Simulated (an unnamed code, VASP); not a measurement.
**PbI2: VASP beside the unnamed code**

Contents of INCAR:

```
PREC = Accurate ; ENCUT = 500
EDIFF = 1E-6 ; ISMEAR = 0
SIGMA = 0.01 ; LREAL = F
LASPH = T ; NELM = 200
ALGO = Normal ; ISIF = 2
LWAVE = F ; LCHARG = F
MAGMOM = 0 0 0 0 0 0 0 0 0 ; LORBIT = 11
LSORBIT = T ; GGA_COMPAT = F
LORBMOM = T ; GGA = PE
NBANDS = 41
```

The input KPOINTS:

```
Automatic mesh
0
Gamma
  6 6 4
```

The input POSCAR:

```
PbI2
1.0
    4.5657259784      0.0000000000      0.0000000000
   -2.2828629892      3.9540346840      0.0000000000
    0.0000000000      0.0000000000      7.0410821984
Pb I
1 2
Direct
    0.0000000000      0.0000000000      0.0000000000
    0.3333333333      0.6666666667      0.2667794177
    0.6666666667      0.3333333333      0.7332205823
```

Input for the unnamed code:

```yaml
crystal:
  lattice:
    - [4.5657259784, 0.0, 0.0]
    - [-2.2828629892, 3.954034684, 0.0]
    - [0.0, 0.0, 7.0410821984]
  atoms:
    - { symbol: Pb, position: [0.0, 0.0, 0.0] }
    - { symbol: I, position: [0.3333333333, 0.6666666667, 0.2667794177] }
    - { symbol: I, position: [0.6666666667, 0.3333333333, 0.7332205823] }
kpoints:
  mp_grid: { grid: [6, 6, 4] }
  band_path:
    path:
      - [0.0, 0.0, 0.0]
      - [0.5, 0.0, 0.0]
      - [0.3333333333, 0.3333333333, 0.0]
      - [0.0, 0.0, 0.5]
      - [0.5, 0.0, 0.5]
      - [0.3333333333, 0.3333333333, 0.5]
    npoints: 1
hamiltonian:
  xc: pbe
scf:
  occupations: { method: fixed }
  n_extra_bands: 8
magnetization:
  noncollinear: true
  spin_orbit: true
output:
  forces: true
  stress: true
  eigenvalues: true
```

Alike in both runs: task single point; functional PBE; k mesh 6 × 6 × 4; non-collinear spin, spin-orbit coupling.

|  | VASP | unnamed code |
| --- | --- | --- |
| version | VASP 6.6.1 | unnamed code |
| potentials or method | VASP PAW PBE potentials, release 64 (Pb_d, I) | plane waves, PAW |
| plane-wave cutoff (eV) | 500 | 420 |
| occupations | gaussian, width 0.01 eV | fixed |
| valence electrons in the cell | 28 | 48 |

The unnamed code gave:

| Quantity | Value |
| --- | --- |
| pressure (GPa) | 1.2 |
| traceless stress, the component that is largest in VASP (GPa) | 0.05 |
| rms of the force components (eV/Å) | 0.035 |

Problem. Estimate VASP's values.

Solution. Pressure (GPa): 1.3; traceless stress, the component that is largest in VASP (GPa): 0.04; rms of the force components (eV/Å): 0.035.

Atom by atom the forces differ by 0.000 eV/Å (rms over components). VASP's potentials hold 28 valence electrons a cell and the unnamed code's 48, so a difference there can come from the potentials and not from the codes.

How long it took:

|  | VASP | unnamed code |
| --- | --- | --- |
| wall time | not given | 22 s |
| run on | 1 core | 2 threads |
| processor | AMD EPYC 7R13 (Zen 3) | Arm Neoverse V2 |
| launch command | `mpirun -np 1 vasp_ncl > vasp.out` | `dft run input.yaml --threads 2 --pin off --max-ram 2211MiB --backend cpu --events-out ev --progress --plain --runs-dir out` |

Each time is that of a single run on a host shared with other jobs, which can slow it. A run may also have computed things that aren't shown. The unnamed code was a development build.
